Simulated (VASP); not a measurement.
# Ga4AsP3 (Cm) in VASP: further runs, part 2 of 2

VASP 6.6.1.

## (3) Single point, PBE

This run uses another cell than the first one, of 21.53 Å³/atom, 1.033 times its volume.

Input file INCAR:

```
PREC = Accurate ; ENCUT = 520
EDIFF = 1E-6 ; ISMEAR = -1
SIGMA = 0.02 ; LREAL = F
LASPH = T ; NELM = 100
ALGO = Normal ; ISIF = 2
LWAVE = F ; LCHARG = F
GGA = PE ; NBANDS = 46
```

Input file KPOINTS:

```
Automatic mesh
0
Gamma
  6 6 4
```

Input file POSCAR:

```
Ga4AsP3
1.0
    7.3000084672     -1.9624575386      0.0285799418
    7.3000084672      1.9624575386      0.0285799418
   -3.1812014731      0.0000000000      5.9998097884
P Ga As
3 4 1
Direct
    1.0017096682      1.0017096682      0.6683354828
    0.7501498064      0.7501498064      0.0841676066
    0.4985099383      0.4985099383      0.1655990578
    0.1869805428      0.1869805428      0.8597083427
    0.9369715471      0.9369715471      0.2712821644
    0.6836814208      0.6836814208      0.3440503271
    0.4414261643      0.4414261643      0.7739510200
    0.2505709122      0.2505709122      0.5829059988
```

Potentials or basis: VASP PAW PBE potentials, release 64 (P, Ga_d, As).

Started as:

```sh
$ cat potpaw_PBE.64/P/POTCAR potpaw_PBE.64/Ga_d/POTCAR potpaw_PBE.64/As/POTCAR > POTCAR
$ mpirun -np 1 vasp_std > vasp.out
```

OUTCAR:

```text
PREC = Accurate
   ENCUT = 520
   EDIFF = 1E-6
   ISMEAR = -1
   LREAL = F
   LASPH = T
   NELM = 100
   ISIF = 2
   GGA = PE

 ion  position               nearest neighbor table
   1  0.002  0.002  0.668-   7 2.39   7 2.39   4 2.40   5 2.41
   2  0.750  0.750  0.084-   6 2.38   4 2.39   4 2.39   5 2.41
   3  0.499  0.499  0.166-   7 2.39   6 2.39   5 2.40   5 2.40
   4  0.187  0.187  0.860-   2 2.39   2 2.39   1 2.40   8 2.45
   5  0.937  0.937  0.271-   3 2.40   3 2.40   1 2.41   2 2.41
   6  0.684  0.684  0.344-   2 2.38   3 2.39   8 2.44   8 2.44
   7  0.441  0.441  0.774-   3 2.39   1 2.39   1 2.39   8 2.47
   8  0.251  0.251  0.583-   6 2.44   6 2.44   4 2.45   7 2.47

  LATTYP: Found a base centered monoclinic cell.
 ALAT       =    14.6001288260
 B/A-ratio  =     0.2688274278
 C/A-ratio  =     0.4651332821
 COS(beta)  =    -0.4649808521

  Lattice vectors:

 A1 = (   7.3000084672,  -1.9624575386,   0.0285799418)
 A2 = (   7.3000084672,   1.9624575386,   0.0285799418)
 A3 = (  -3.1812014731,   0.0000000000,   5.9998097884)

Analysis of symmetry for initial positions (statically):
=====================================================================
 Subroutine PRICEL returns:
 Original cell was already a primitive cell.

 Routine SETGRP: Setting up the symmetry group for a
 base centered monoclinic supercell.

 Subroutine GETGRP returns: Found  2 space group operations
 (whereof  2 operations were pure point group operations)
 out of a pool of  4 trial point group operations.

The static configuration has the point symmetry C_1h.

Analysis of symmetry for dynamics (positions and initial velocities):
=====================================================================
 Subroutine PRICEL returns:
 Original cell was already a primitive cell.

 Routine SETGRP: Setting up the symmetry group for a
 base centered monoclinic supercell.

 Subroutine GETGRP returns: Found  2 space group operations
 (whereof  2 operations were pure point group operations)
 out of a pool of  4 trial point group operations.

The dynamic configuration has the point symmetry C_1h.

 Subroutine INISYM returns: Found  2 space group operations
 (whereof  2 operations are pure point group operations),
 and found     1 'primitive' translations

----------------------------------------------------------------------------------------

                                     Primitive cell

  volume of cell :     172.2629

  direct lattice vectors                    reciprocal lattice vectors
     7.300008467 -1.962457539  0.028579942     0.068351186 -0.254782583  0.036240964
     7.300008467  1.962457539  0.028579942     0.068351186  0.254782583  0.036240964
    -3.181201473  0.000000000  5.999809788    -0.000651178  0.000000000  0.166326685

  length of vectors
     7.559244673  7.559244673  6.791005839     0.266269519  0.266269519  0.166327959

  position of ions in fractional coordinates (direct lattice)
     0.001709668  0.001709668  0.668335483
     0.750149806  0.750149806  0.084167607
     0.498509938  0.498509938  0.165599058
[... 45 lines left out ...]
  0.000000  0.000000  0.000000      1.000000
  0.166667 -0.000000 -0.000000      4.000000
  0.333333  0.000000 -0.000000      4.000000
  0.500000  0.000000 -0.000000      2.000000
  0.166667  0.166667 -0.000000      2.000000
  0.333333  0.166667 -0.000000      4.000000
[... 16 lines left out ...]
 -0.333333  0.166667  0.250000      4.000000
 -0.166667  0.166667  0.250000      4.000000
 [... further k-points ...]
   k-points           NKPTS =     47   k-points in BZ     NKDIM =     47   number of bands    NBANDS=     46
   number of dos      NEDOS =    301   number of ions     NIONS =      8
   total plane-waves  NPLWV = 169344
   dimension x,y,z NGX =    56 NGY =   56 NGZ =   54
   dimension x,y,z NGXF=   112 NGYF=  112 NGZF=  108
   ions per type =               3   4   1
   NGX,Y,Z   is equivalent  to a cutoff of  12.32, 12.32, 13.22 a.u.
   NGXF,Y,Z  is equivalent  to a cutoff of  24.63, 24.63, 26.44 a.u.
 SYSTEM =  unknown system
   PREC   = accura    normal or accurate (medium, high low for compatibility)
   ISTART =      0    job   : 0-new  1-cont  2-samecut
   ICHARG =      2    charge: 1-file 2-atom 10-const
   ISPIN  =      1    spin polarized calculation?
   LNONCOLLINEAR =      F non collinear calculations
   LSORBIT =      F    spin-orbit coupling
   LASPH  =      T    aspherical Exc in radial PAW
   ENCUT  =  520.0 eV  38.22 Ry    6.18 a.u.  14.06 14.06 12.63*2*pi/ulx,y,z
   NELM   =    100;   NELMIN=  2; NELMDL= -5     # of ELM steps
   EDIFF  = 0.1E-05   stopping-criterion for ELM
   LREAL  =      F    real-space projection
   EDIFFG = 0.1E-04   stopping-criterion for IOM
   NSW    =      0    number of steps for IOM
   IBRION =     -1    ionic relax: 0-MD 1-quasi-New 2-CG
   NFREE  =      0    steps in history (QN), initial steepest desc. (CG)
   ISIF   =      2    stress and relaxation
   ISYM   =      2    0-nonsym 1-usesym 2-fastsym
   POTIM  = 0.5000    time-step for ionic-motion
   TEBEG  =    0.0;   TEEND  =   0.0 temperature during run
   PSTRESS=    0.0 pullay stress
   NELECT =      72.0000    total number of electrons
   NUPDOWN=      -1.0000    fix difference up-down
   EMIN   =  10.00;   EMAX   =-10.00  energy-range for DOS
   EFERMI =   0.00;   METHOD = LEGACY
   ISMEAR =    -1;   SIGMA  =   0.02  broadening in eV -4-tet -1-fermi 0-gaus
   EFERMI_NEDOS =   21; number of points for ismear=-14 and -15
   IALGO  =     38    algorithm
   IMIX   =      4    mixing-type and parameters
     AMIX     =   0.40;   BMIX     =  1.00
     AMIX_MAG =   1.60;   BMIX_MAG =  1.00
  volume/ion in A,a.u.               =      21.53       145.31
  Fermi-wavevector in a.u.,A,eV,Ry     =   1.224020  2.313062 20.384580  1.498224
  Thomas-Fermi vector in A             =   2.359110
   LORBIT       =      0    0 simple, 1 ext, 2 COOP (PROOUT), +10 PAW based schemes
   GGA     = PE    functional components
   LHFCALC =     F    Hartree Fock is set to
   AEXX    =    0.0000 exact exchange contribution
   IVDW    =     0    specifies the selected vdW correction
   LEPSILON=     F    determine dielectric tensor
   LRPA    =     F    only Hartree local field effects (RPA)
 non-spin polarized calculation
  energy-cutoff  :      520.00
  volume of cell :      172.26
 maximum number of plane-waves:      4674
   NGX = 29   NGY = 29   NGZ = 25

 number of electron      71.9999990 magnetization

 Free energy of the ion-electron system (eV)
  ---------------------------------------------------
  ext. energy  EPLUGINS =         0.00000000
  ---------------------------------------------------
  free energy    TOTEN  =       -35.50549845 eV

  energy without entropy =      -35.50549845  energy(sigma->0) =      -35.50549845

 E-fermi :   4.6703     XC(G=0):  -9.6123

 val. band max:        4.2698055199   @ k =   0.0000   0.0000   0.0000
 cond. band min:       5.2975706811   @ k =   0.0000   0.0000   0.0000
 fundamental gap:      1.0277651612
 Fermi energy:         4.6702758011

 k-point     1 :       0.0000    0.0000    0.0000
  band No.  band energies     occupation
      1     -10.5651      2.00000
      2     -10.5430      2.00000
      3     -10.5103      2.00000
      4     -10.4907      2.00000
      5     -10.4705      2.00000
      6     -10.4449      2.00000
[... 1165 lines left out ...]
     45       9.3467      0.00000
     46       9.4661      0.00000

 [... further k-points ...]

------------------------ aborting loop because EDIFF is reached ----------------------------------------

  FORCE on cell =-STRESS in cart. coord.  units (eV):
  Direction    XX          YY          ZZ          XY          YZ          ZX
  --------------------------------------------------------------------------------------
  -------------------------------------------------------------------------------------
  Total        0.0650132      0.0646991      0.0656238      0.0000000      0.0000000      0.0024334
  in kB        0.6046729      0.6017511      0.6103520      0.0000000      0.0000000      0.0226328
  external PRESSURE =       0.6055920 kB  Pullay stress =       0.0000000 kB

 VOLUME and BASIS-vectors are now :
 -----------------------------------------------------------------------------
  energy-cutoff  :      520.00
  volume of cell :      172.26
      direct lattice vectors                 reciprocal lattice vectors
     7.300008467 -1.962457539  0.028579942     0.068351186 -0.254782583  0.036240964
     7.300008467  1.962457539  0.028579942     0.068351186  0.254782583  0.036240964
    -3.181201473  0.000000000  5.999809788    -0.000651178  0.000000000  0.166326685

 POSITION                                       TOTAL-FORCE (eV/Angst)
 -----------------------------------------------------------------------------------
     -2.10115      0.00000      4.00998         0.001049      0.000000      0.001286
     10.68445      0.00000      0.54787        -0.002406      0.000000      0.001046
      6.75145      0.00000      1.02206         0.000645      0.000000     -0.000429
     -0.00499      0.00000      5.16877        -0.010606      0.000000      0.009031
     12.81680      0.00000      1.68120        -0.000248      0.000000     -0.000128
      8.88727      0.00000      2.10332        -0.001231      0.000000     -0.016899
      3.98274      0.00000      4.66879         0.011485      0.000000      0.006019
      1.80400      0.00000      3.51165         0.001310      0.000000      0.000073
 -----------------------------------------------------------------------------------
    total drift:                               -0.000370      0.000000     -0.000179

  FREE ENERGIE OF THE ION-ELECTRON SYSTEM (eV)
  ---------------------------------------------------
  free  energy   TOTEN  =       -35.5054984547 eV

  energy  without entropy=      -35.5054984546  energy(sigma->0) =      -35.50549845
```

Run time: 8.9 min. Hardware: 1 thread of Intel Xeon Platinum 8259CL at 2.50GHz (Skylake/Cascade Lake), shared host; peak memory 0.63 GiB.

What came out:

```
Free energy            : -35.5055 eV
Pressure               : 0.1 GPa
Largest force          : 0.017 eV/Å
Band gap on the k mesh : 1.03 eV, direct
```

Forces in eV/Å, atoms in the order of the input:
```
P    0.001  0.000  0.001
P   -0.002  0.000  0.001
P    0.001  0.000  0.000
Ga  -0.011  0.000  0.009
Ga   0.000  0.000  0.000
Ga  -0.001  0.000 -0.017
Ga   0.011  0.000  0.006
As   0.001  0.000  0.000
```

A k mesh can miss the band edges. As with any semilocal functional, this PBE gap is likely too small.
